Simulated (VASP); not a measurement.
Set up this calculation in VASP 6.6.1, as the native input.

* Task: single point
* Functional: r2SCAN
* Potentials or basis: VASP PAW PBE potentials, release 64 (Br, Mg)
* Cutoff: 580 eV
* k mesh: 6 × 6 × 1
* Occupations: fermi-dirac, width 0.1 eV
* Spin: no spin polarisation
* Dipole correction: yes
* Further INCAR settings: ALGO = Normal; EDIFF = 1e-06; NBANDS = 25

The system is MgBr2, a slab with vacuum.

```
CELL_PARAMETERS angstrom
3.81000 0.00000 0.00000
-1.90500 3.29956 0.00000
0.00000 0.00000 24.39000
ATOMIC_POSITIONS crystal
Br 0.66667 0.33333 0.30750
Br 0.33333 0.66667 0.43583
Br 0.66667 0.33333 0.56417
Br 0.33333 0.66667 0.69250
Mg 0.00000 0.00000 0.37167
Mg 0.00000 0.00000 0.62833
```

These files were run (other wordings do the same):

POSCAR

```
MgBr2
1.0
    3.8100013907      0.0000000000      0.0000000000
   -1.9050006954      3.2995579928      0.0000000000
    0.0000000000      0.0000000000     24.3900000000
Br Mg
4 2
Direct
    0.6666666667      0.3333333334      0.3075030750
    0.3333333333      0.6666666666      0.4358343583
    0.6666666667      0.3333333334      0.5641656417
    0.3333333333      0.6666666666      0.6924969250
    0.0000000000      0.0000000000      0.3716687167
    0.0000000000      0.0000000000      0.6283312833
```

INCAR.step1

```
SYSTEM = MgBr2
PREC = Accurate
ENCUT = 580
ISMEAR = -1
SIGMA = 0.1
LREAL = .FALSE.
LASPH = .TRUE.
NELM = 120
LDIPOL = .TRUE.
IDIPOL = 3
DIPOL = 0.5 0.5 0.500
NBANDS = 25
GGA = PE
ALGO = Normal
EDIFF = 1E-5
LWAVE = .TRUE.
LCHARG = .FALSE.
GGA_COMPAT = .FALSE.
NELMDL = -8
```

INCAR.step2

```
SYSTEM = MgBr2
PREC = Accurate
ENCUT = 580
EDIFF = 1E-6
ISMEAR = -1
SIGMA = 0.1
LREAL = .FALSE.
LASPH = .TRUE.
NELM = 120
ALGO = Normal
ISIF = 2
LWAVE = .FALSE.
LCHARG = .FALSE.
LDIPOL = .TRUE.
IDIPOL = 3
DIPOL = 0.5 0.5 0.500
METAGGA = R2SCAN
LMIXTAU = .TRUE.
NBANDS = 25
ISTART = 1
GGA_COMPAT = .FALSE.
```

KPOINTS

```
regular mesh
0
G
  6 6 1
  0 0 0
```

Potentials or basis: VASP PAW PBE potentials, release 64 (Br, Mg).

Launch:

```console
$ cat potpaw_PBE.64/Br/POTCAR potpaw_PBE.64/Mg/POTCAR > POTCAR
$ cp INCAR.step1 INCAR
$ mpirun -np 1 vasp_std > vasp.out
$ cp INCAR.step2 INCAR
$ mpirun -np 1 vasp_std > vasp.out
```

It gave:

```json
{"Largest force": "0.467 eV/Å", "Band gap on the k mesh": "5.37 eV"}
```

Caveat: the PAW data sets were made with another functional, which shifts forces and pressure a little.

Run time: 13 min on 1 thread of Intel Xeon 8481C, on a shared host, peak memory 0.47 GiB.
